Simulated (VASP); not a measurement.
# C (C2/m) in VASP: notebook

Runs on C. Level: r2SCAN. Tasks: single point.

All numbers are computed with VASP 6.6.1; they aren't measurements. Logs are shortened: lines on timing, memory, paths and dates and some standing lists are left out, and cuts for length are marked.

## Step 1: The cell of the first run

Symmetry: C2/m, No. 12, monoclinic system. The conventional cell has a = 4.368 Å, b = 2.522 Å, c = 12.377 Å, α = 90.00°, β = 93.37°, γ = 90.00°. C (site symmetry m) has 4 C at 1.54 Å within 2.1 Å. Within 2.1 Å of C (site symmetry m) lie 4 C at 1.54 Å. C (site symmetry m) has 4 C at 1.54 Å within 2.1 Å. Within 2.1 Å of C (site symmetry m) lie 4 C at 1.54 Å. C (site symmetry m) has 4 C at 1.54 Å within 2.1 Å. C (site symmetry m) has 4 C at 1.54 to 1.71 Å within 2.1 Å.

## Step 2: Single point, r2SCAN (the part above a cut slid along it)

POSCAR

```
C
1.0
    1.7834000000     -1.7834000000      0.0000000000
    1.7834000000      0.0000000000     -1.7834000000
    7.7281855600      6.8363072200      6.8363072200
C
12
Direct
    0.6215131933      0.6215131933      0.2708666667
   -0.0173701400     -0.0173701400      0.1042000000
    0.2603965267      0.2603965267      0.4375333333
    0.5381631933      0.5381631933      0.7708666667
    0.8992798600      0.8992798600      0.6042000000
    0.1770465267      0.1770465267      0.9375333333
    0.6006756933      0.6006756933      0.3958666667
    0.9617923600      0.9617923600      0.2292000000
    0.2395590267      0.2395590267      0.5625333333
    0.5173256933      0.5173256933      0.8958666667
   -0.1215576400     -0.1215576400      0.7292000000
    0.3229090267      0.3229090267      0.0625333333
```

INCAR.step1

```
  ALGO = Normal
  EDIFF = 1E-5
  ENCUT = 660
  GGA = PE
  GGA_COMPAT = F
  ISMEAR = 0
  LASPH = T
  LCHARG = F
  LREAL = F
  LWAVE = T
  NBANDS = 36
  NELM = 120
  PREC = Accurate
  SIGMA = 0.05
```

INCAR.step2

```
  ALGO = Normal
  EDIFF = 1E-6
  ENCUT = 660
  GGA_COMPAT = F
  ISIF = 2
  ISMEAR = 0
  ISTART = 1
  LASPH = T
  LCHARG = T
  LELF = T
  LMIXTAU = T
  LREAL = F
  LVHAR = T
  LWAVE = F
  METAGGA = R2SCAN
  NBANDS = 36
  NELM = 120
  PREC = Accurate
  SIGMA = 0.05
```

KPOINTS

```
k-points
0
Gamma
  10 10 2
```

Potentials or basis: VASP PAW PBE potentials, release 64 (C).

On the command line:

```sh
> cat potpaw_PBE.64/C/POTCAR > POTCAR
> cp INCAR.step1 INCAR
> mpirun -np 1 vasp_std > vasp.out
> cp INCAR.step2 INCAR
> mpirun -np 1 vasp_std > vasp.out
```

OUTCAR:

```text
EDIFF = 1E-6
   ENCUT = 660
   ISIF = 2
   ISMEAR = 0
   ISTART = 1
   LASPH = T
   LREAL = F
   METAGGA = R2SCAN
   NELM = 120
   PREC = Accurate

 ion  position               nearest neighbor table
   1  0.622  0.622  0.271-   7 1.54   8 1.54   8 1.54   8 1.54
   2  0.983  0.983  0.104-   8 1.54  12 1.54  12 1.54  12 1.54
   3  0.260  0.260  0.438-   7 1.54   7 1.54   7 1.54   9 1.54
   4  0.538  0.538  0.771-  10 1.54  11 1.54  11 1.54  11 1.54
   5  0.899  0.899  0.604-  11 1.54   9 1.54   9 1.54   9 1.54
   6  0.177  0.177  0.938-  10 1.54  10 1.54  10 1.54  12 1.71
   7  0.601  0.601  0.396-   3 1.54   3 1.54   3 1.54   1 1.54
   8  0.962  0.962  0.229-   2 1.54   1 1.54   1 1.54   1 1.54
   9  0.240  0.240  0.563-   3 1.54   5 1.54   5 1.54   5 1.54
  10  0.517  0.517  0.896-   6 1.54   6 1.54   6 1.54   4 1.54
  11  0.878  0.878  0.729-   5 1.54   4 1.54   4 1.54   4 1.54
  12  0.323  0.323  0.063-   2 1.54   2 1.54   2 1.54   6 1.71

  LATTYP: Found a base centered monoclinic cell.
 ALAT       =     4.3684200073
 B/A-ratio  =     0.5773502692
 C/A-ratio  =     2.8333352943
 COS(beta)  =    -0.0588352534

  Lattice vectors:

 A1 = (  -1.7834000000,   1.7834000000,   0.0000000000)
 A2 = (  -1.7834000000,   0.0000000000,   1.7834000000)
 A3 = (   7.7281855600,   6.8363072200,   6.8363072200)

Analysis of symmetry for initial positions (statically):
=====================================================================
 Subroutine PRICEL returns:
 Original cell was already a primitive cell.

 Routine SETGRP: Setting up the symmetry group for a
 base centered monoclinic supercell.

 Subroutine GETGRP returns: Found  4 space group operations
 (whereof  2 operations were pure point group operations)
 out of a pool of  4 trial point group operations.

The static configuration has the point symmetry C_1h.
 The point group associated with its full space group is C_2h.

Analysis of symmetry for dynamics (positions and initial velocities):
=====================================================================
 Subroutine PRICEL returns:
 Original cell was already a primitive cell.

 Routine SETGRP: Setting up the symmetry group for a
 base centered monoclinic supercell.

 Subroutine GETGRP returns: Found  4 space group operations
 (whereof  2 operations were pure point group operations)
 out of a pool of  4 trial point group operations.

The dynamic configuration has the point symmetry C_1h.
 The point group associated with its full space group is C_2h.

 Subroutine INISYM returns: Found  4 space group operations
 (whereof  2 operations are pure point group operations),
 and found     1 'primitive' translations

----------------------------------------------------------------------------------------

                                     Primitive cell

  volume of cell :      68.0656

  direct lattice vectors                    reciprocal lattice vectors
     1.783400000 -1.783400000  0.000000000     0.179119472 -0.381607230  0.179119472
     1.783400000  0.000000000 -1.783400000     0.179119472  0.179119472 -0.381607230
     7.728185560  6.836307220  6.836307220     0.046727225  0.046727225  0.046727225

  length of vectors
     2.522108467  2.522108467 12.377198587     0.458030183  0.458030183  0.080933928

  position of ions in fractional coordinates (direct lattice)
     0.621513193  0.621513193  0.270866667
     0.982629860  0.982629860  0.104200000
     0.260396527  0.260396527  0.437533333
     0.538163193  0.538163193  0.770866667
     0.899279860  0.899279860  0.604200000
     0.177046527  0.177046527  0.937533333
     0.600675693  0.600675693  0.395866667
     0.961792360  0.961792360  0.229200000
     0.239559027  0.239559027  0.562533333
     0.517325693  0.517325693  0.895866667
     0.878442360  0.878442360  0.729200000
     0.322909027  0.322909027  0.062533333

  ion indices of the primitive-cell ions
   primitive index   ion index
                 1           1
                 2           2
                 3           3
                 4           4
                 5           5
                 6           6
                 7           7
                 8           8
                 9           9
                10          10
                11          11
                12          12

----------------------------------------------------------------------------------------

 KPOINTS: k-points

Automatic generation of k-mesh.
 Grid dimensions read from file:
 generate k-points for:   10   10    2

 Generating k-lattice:

  Cartesian coordinates                     Fractional coordinates (reciprocal lattice)
     0.017911947 -0.038160723  0.017911947     0.100000000  0.000000000  0.000000000
     0.017911947  0.017911947 -0.038160723     0.000000000  0.100000000  0.000000000
     0.023363613  0.023363613  0.023363613     0.000000000  0.000000000  0.500000000

  Length of vectors
     0.045803018  0.045803018  0.040466964

  Shift w.r.t. Gamma in fractional coordinates (k-lattice)
     0.000000000  0.000000000  0.000000000

 Subroutine IBZKPT returns following result:
 ===========================================

 Found     62 irreducible k-points:

 Following reciprocal coordinates:
            Coordinates               Weight
  0.000000  0.000000  0.000000      1.000000
  0.100000  0.000000  0.000000      4.000000
  0.200000  0.000000  0.000000      4.000000
  0.300000  0.000000  0.000000      4.000000
  0.400000  0.000000  0.000000      4.000000
  0.500000  0.000000  0.000000      2.000000
[... 16 lines left out ...]
  0.300000  0.300000  0.000000      2.000000
  0.400000  0.300000  0.000000      4.000000
 [... further k-points ...]
   k-points           NKPTS =     62   k-points in BZ     NKDIM =     62   number of bands    NBANDS=     36
   number of dos      NEDOS =    301   number of ions     NIONS =     12
   total plane-waves  NPLWV =  62208
   dimension x,y,z NGX =    24 NGY =   24 NGZ =  108
   dimension x,y,z NGXF=    48 NGYF=   48 NGZF=  216
   ions per type =              12
   NGX,Y,Z   is equivalent  to a cutoff of  15.82, 15.82, 14.51 a.u.
   NGXF,Y,Z  is equivalent  to a cutoff of  31.64, 31.64, 29.01 a.u.
 SYSTEM =  unknown system
   PREC   = accura    normal or accurate (medium, high low for compatibility)
   ISTART =      1    job   : 0-new  1-cont  2-samecut
   ICHARG =      0    charge: 1-file 2-atom 10-const
   ISPIN  =      1    spin polarized calculation?
   LNONCOLLINEAR =      F non collinear calculations
   LSORBIT =      F    spin-orbit coupling
   LASPH  =      T    aspherical Exc in radial PAW
   ENCUT  =  660.0 eV  48.51 Ry    6.96 a.u.   5.28  5.28 25.93*2*pi/ulx,y,z
   NELM   =    120;   NELMIN=  2; NELMDL=  0     # of ELM steps
   EDIFF  = 0.1E-05   stopping-criterion for ELM
   LREAL  =      F    real-space projection
   EDIFFG = 0.1E-04   stopping-criterion for IOM
   NSW    =      0    number of steps for IOM
   IBRION =     -1    ionic relax: 0-MD 1-quasi-New 2-CG
   NFREE  =      0    steps in history (QN), initial steepest desc. (CG)
   ISIF   =      2    stress and relaxation
   ISYM   =      2    0-nonsym 1-usesym 2-fastsym
   POTIM  = 0.5000    time-step for ionic-motion
   TEBEG  =    0.0;   TEEND  =   0.0 temperature during run
   PSTRESS=    0.0 pullay stress
   NELECT =      48.0000    total number of electrons
   NUPDOWN=      -1.0000    fix difference up-down
   EMIN   =  10.00;   EMAX   =-10.00  energy-range for DOS
   EFERMI =   0.00;   METHOD = LEGACY
   ISMEAR =     0;   SIGMA  =   0.05  broadening in eV -4-tet -1-fermi 0-gaus
   EFERMI_NEDOS =   21; number of points for ismear=-14 and -15
   IALGO  =     38    algorithm
   IMIX   =      4    mixing-type and parameters
     AMIX     =   0.40;   BMIX     =  1.00
     AMIX_MAG =   1.60;   BMIX_MAG =  1.00
  volume/ion in A,a.u.               =       5.67        38.28
  Fermi-wavevector in a.u.,A,eV,Ry     =   1.457178  2.753668 28.890189  2.123369
  Thomas-Fermi vector in A             =   2.574010
   LORBIT       =      0    0 simple, 1 ext, 2 COOP (PROOUT), +10 PAW based schemes
   METAGGA = R2SCAN    functional components
   LHFCALC =     F    Hartree Fock is set to
   AEXX    =    0.0000 exact exchange contribution
   IVDW    =     0    specifies the selected vdW correction
   LEPSILON=     F    determine dielectric tensor
   LRPA    =     F    only Hartree local field effects (RPA)
 non-spin polarized calculation
 Gauss-broadening in eV      SIGMA  =   0.05
  energy-cutoff  :      660.00
  volume of cell :       68.07
 maximum number of plane-waves:      2638
 NGX is ok and might be reduce to    24

 number of electron      47.9999997 magnetization

 Free energy of the ion-electron system (eV)
  ---------------------------------------------------
  ext. energy  EPLUGINS =         0.00000000
  ---------------------------------------------------
  free energy    TOTEN  =      -115.72087968 eV

  energy without entropy =     -115.72087968  energy(sigma->0) =     -115.72087968

 E-fermi :  10.5879     XC(G=0): -14.2731

 val. band max:       10.3861375862   @ k =   0.0000   0.0000   0.0000
 cond. band min:      13.0593831053   @ k =   0.5000   0.0000   0.0000
 fundamental gap:      2.6732455190
 Fermi energy:        10.5878789948

 k-point     1 :       0.0000    0.0000    0.0000
  band No.  band energies     occupation
      1     -12.9735      2.00000
      2     -12.1780      2.00000
      3     -12.1567      2.00000
      4      -9.8537      2.00000
      5      -9.7903      2.00000
      6      -7.0402      2.00000
[... 28 lines left out ...]
     35      18.3435      0.00000
     36      18.4094      0.00000

 k-point     2 :       0.1000    0.0000    0.0000
  band No.  band energies     occupation
      1     -12.7164      2.00000
      2     -11.9415      2.00000
      3     -11.8829      2.00000
      4      -9.6356      2.00000
      5      -9.5130      2.00000
      6      -6.8126      2.00000
[... 28 lines left out ...]
     35      18.5560      0.00000
     36      18.7276      0.00000

 k-point     3 :       0.2000    0.0000    0.0000
  band No.  band energies     occupation
      1     -11.9494      2.00000
      2     -11.2079      2.00000
      3     -11.0943      2.00000
      4      -8.9504      2.00000
      5      -8.7240      2.00000
      6      -6.1365      2.00000
[... 28 lines left out ...]
     35      19.6381      0.00000
     36      20.2223      0.00000
[... 742 lines left out ...]
 k-point    23 :       0.3000    0.3000    0.0000
  band No.  band energies     occupation
      1     -10.6741      2.00000
      2     -10.0418      2.00000
      3      -9.7385      2.00000
      4      -7.9035      2.00000
      5      -7.3559      2.00000
      6      -5.0682      2.00000
[... 28 lines left out ...]
     35      19.6522      0.00000
     36      20.1658      0.00000

 k-point    24 :       0.4000    0.3000    0.0000
  band No.  band energies     occupation
      1      -9.6792      2.00000
      2      -9.0787      2.00000
      3      -8.7424      2.00000
      4      -6.9985      2.00000
      5      -6.4300      2.00000
      6      -4.2407      2.00000
[... 28 lines left out ...]
     35      19.7844      0.00000
     36      20.0886      0.00000

 [... further k-points ...]

------------------------ aborting loop because EDIFF is reached ----------------------------------------

  FORCE on cell =-STRESS in cart. coord.  units (eV):
  Direction    XX          YY          ZZ          XY          YZ          ZX
  --------------------------------------------------------------------------------------
  -------------------------------------------------------------------------------------
  Total      -13.0593373      5.9734969      5.9734969     -0.6369304      7.1173479     -0.6369313
  in kB     -307.4002312    140.6085380    140.6085380    -14.9925342    167.5333401    -14.9925542
  external PRESSURE =      -8.7277184 kB  Pullay stress =       0.0000000 kB

 VOLUME and BASIS-vectors are now :
 -----------------------------------------------------------------------------
  energy-cutoff  :      660.00
  volume of cell :       68.07
      direct lattice vectors                 reciprocal lattice vectors
     1.783400000 -1.783400000  0.000000000     0.179119472 -0.381607230  0.179119472
     1.783400000  0.000000000 -1.783400000     0.179119472  0.179119472 -0.381607230
     7.728185560  6.836307220  6.836307220     0.046727225  0.046727225  0.046727225

 POSITION                                       TOTAL-FORCE (eV/Angst)
 -----------------------------------------------------------------------------------
      4.31012      0.74332      0.74332         0.001763     -0.010396     -0.010396
      4.31012     -1.04008     -1.04008        -0.055699      0.373043      0.373043
      4.31012      2.52672      2.52672         0.005751     -0.005539     -0.005539
      7.87692      4.31012      4.31012         0.349789     -0.404334     -0.404334
      7.87692      2.52672      2.52672         0.043687     -0.034409     -0.034409
      7.87692      6.09352      6.09352         3.278800     -2.723679     -2.723679
      5.20182      1.63502      1.63502        -0.043687      0.034409      0.034409
      5.20182     -0.14838     -0.14838        -0.349789      0.404334      0.404334
      5.20182      3.41842      3.41842        -0.005751      0.005539      0.005539
      8.76862      5.20182      5.20182         0.055699     -0.373043     -0.373043
      8.76862      3.41842      3.41842        -0.001763      0.010396      0.010396
      1.63502     -0.14838     -0.14838        -3.278800      2.723679      2.723679
 -----------------------------------------------------------------------------------
    total drift:                               -0.000001     -0.000001     -0.000001

  FREE ENERGIE OF THE ION-ELECTRON SYSTEM (eV)
  ---------------------------------------------------
  free  energy   TOTEN  =      -115.7208796804 eV

  energy  without entropy=     -115.7208796804  energy(sigma->0) =     -115.72087968
```

Run time: 25 min. Hardware: 1 thread of Oxide Virtual Turin-like, shared host; peak memory 0.29 GiB.

What came out:

```yaml
Free_energy: -115.7209 eV
Pressure: -0.9 GPa
Largest_force: 5.058 eV/Å
Band_gap_on_the_k_mesh: 2.67 eV (least direct gap 4.83 eV)
```

Forces in eV/Å, atoms in the order of the input:
```
C    0.002 -0.010 -0.010
C   -0.056  0.373  0.373
C    0.006 -0.006 -0.006
C    0.350 -0.404 -0.404
C    0.044 -0.034 -0.034
C    3.279 -2.724 -2.724
C   -0.044  0.034  0.034
C   -0.350  0.404  0.404
C   -0.006  0.006  0.006
C    0.056 -0.373 -0.373
C   -0.002  0.010  0.010
C   -3.279  2.724  2.724
```

Stress tensor (GPa, compression positive):
```
-30.74  -1.50  -1.50
 -1.50  14.06  16.75
 -1.50  16.75  14.06
```

Levels at points of the mesh, in eV from the valence-band top:
```
           k point  band 22  band 23  band 24  band 25  band 26  band 27
(0.00, 0.00, 0.00)    -0.95    -0.85     0.00     5.05     5.08     5.42
(0.50, 0.00, 0.00)    -4.65    -3.92    -2.30     2.67     4.50     4.72
(0.50, 0.50, 0.00)    -4.83    -3.88    -3.68     3.83     4.25     4.83
(0.00, 0.00, 0.50)    -0.90    -0.90    -0.82     5.20     5.34     5.62
(0.50, 0.00, 0.50)    -4.24    -3.91    -2.50     2.91     4.54     4.63
(0.50, 0.50, 0.50)    -4.47    -4.12    -3.97     3.97     4.26     4.52
```

Caveat: the cell differs from its parent crystal (the part above a cut slid along it); the stress differs along the axes, from -31 to 14 GPa; the PAW data sets were made with another functional, which shifts forces and pressure a little. A k mesh can miss the band edges.

## Step 3: Single point, r2SCAN (the part above a cut slid along it)

POSCAR

```
C
1.0
    1.7834000000     -1.7834000000      0.0000000000
    1.7834000000      0.0000000000     -1.7834000000
    8.9170000000      6.2419000000      6.2419000000
C
12
Direct
    0.5312333333      0.5312333333      0.2708666667
   -0.0521000000     -0.0521000000      0.1042000000
    0.1145666667      0.1145666667      0.4375333333
    0.2812333333      0.2812333333      0.7708666667
    0.6979000000      0.6979000000      0.6042000000
   -0.1354333333     -0.1354333333      0.9375333333
    0.4687333333      0.4687333333      0.3958666667
    0.8854000000      0.8854000000      0.2292000000
    0.0520666667      0.0520666667      0.5625333333
    0.2187333333      0.2187333333      0.8958666667
   -0.3646000000     -0.3646000000      0.7292000000
    0.3020666667      0.3020666667      0.0625333333
```

INCAR.step1

```
SYSTEM = C
PREC = Accurate ; ENCUT = 660
ISMEAR = 0 ; SIGMA = 0.05
LREAL = .FALSE. ; LASPH = .TRUE.
NELM = 120 ; NBANDS = 36
GGA = PE ; ALGO = Normal
EDIFF = 1E-5 ; LWAVE = .TRUE.
LCHARG = .FALSE. ; GGA_COMPAT = .FALSE.
```

INCAR.step2

```
SYSTEM = C
PREC = Accurate ; ENCUT = 660
EDIFF = 1E-6 ; ISMEAR = 0
SIGMA = 0.05 ; LREAL = .FALSE.
LASPH = .TRUE. ; NELM = 120
ALGO = Normal ; ISIF = 2
LWAVE = .FALSE. ; LCHARG = .FALSE.
METAGGA = R2SCAN ; LMIXTAU = .TRUE.
NBANDS = 36 ; ISTART = 1
GGA_COMPAT = .FALSE.
```

KPOINTS

```
regular mesh
0
G
  10 10 2
  0 0 0
```

Potentials or basis: VASP PAW PBE potentials, release 64 (C).

On the command line:

```sh
> cat potpaw_PBE.64/C/POTCAR > POTCAR
> cp INCAR.step1 INCAR
> mpirun -np 1 vasp_std > vasp.out
> cp INCAR.step2 INCAR
> mpirun -np 1 vasp_std > vasp.out
```

Run time: 13 min. Hardware: 1 thread of Oxide Virtual Turin-like, shared host; peak memory 0.29 GiB.

The run converged. Its results:

```
Free energy            : -113.7525 eV
Pressure               : 0.5 GPa
Largest force          : 3.472 eV/Å
Band gap on the k mesh : zero (bands 24 and 25 overlap by 0.22 eV)
```

Forces on the atoms (eV/Å):
```
C   -0.027 -0.074 -0.074
C    1.086 -0.255 -0.255
C   -0.044 -0.047 -0.047
C   -0.649 -0.156 -0.156
C   -0.074 -0.050 -0.050
C   -2.149 -1.928 -1.928
C    0.074  0.050  0.050
C    0.649  0.156  0.156
C    0.044  0.047  0.047
C   -1.086  0.255  0.255
C    0.027  0.074  0.074
C    2.149  1.928  1.928
```

Stress tensor (GPa, compression positive):
```
16.56 11.36 11.36
11.36 -7.50  5.67
11.36  5.67 -7.50
```

Levels at points of the mesh, in eV from the Fermi level:
| k point | band 22 | band 23 | band 24 | band 25 | band 26 | band 27 |
| --- | --- | --- | --- | --- | --- | --- |
| (0.00, 0.00, 0.00) | -0.83 | -0.67 | 0.20 | 4.88 | 5.60 | 5.80 |
| (0.50, 0.00, 0.00) | -4.46 | -3.75 | -1.89 | 1.00 | 4.64 | 4.87 |
| (0.50, 0.50, 0.00) | -4.16 | -3.49 | -2.90 | 3.05 | 4.55 | 5.01 |
| (0.00, 0.00, 0.50) | -0.76 | -0.76 | -0.52 | 5.31 | 5.36 | 5.69 |
| (0.50, 0.00, 0.50) | -4.00 | -3.77 | -1.81 | 0.94 | 4.67 | 4.81 |
| (0.50, 0.50, 0.50) | -3.88 | -3.83 | -2.60 | 2.94 | 4.69 | 4.92 |

Caveat: the cell differs from its parent crystal (the part above a cut slid along it); the stress differs along the axes, from -7 to 17 GPa; the PAW data sets were made with another functional, which shifts forces and pressure a little.

The gap in the log of VASP goes by the Fermi energy; the results here count the filled bands.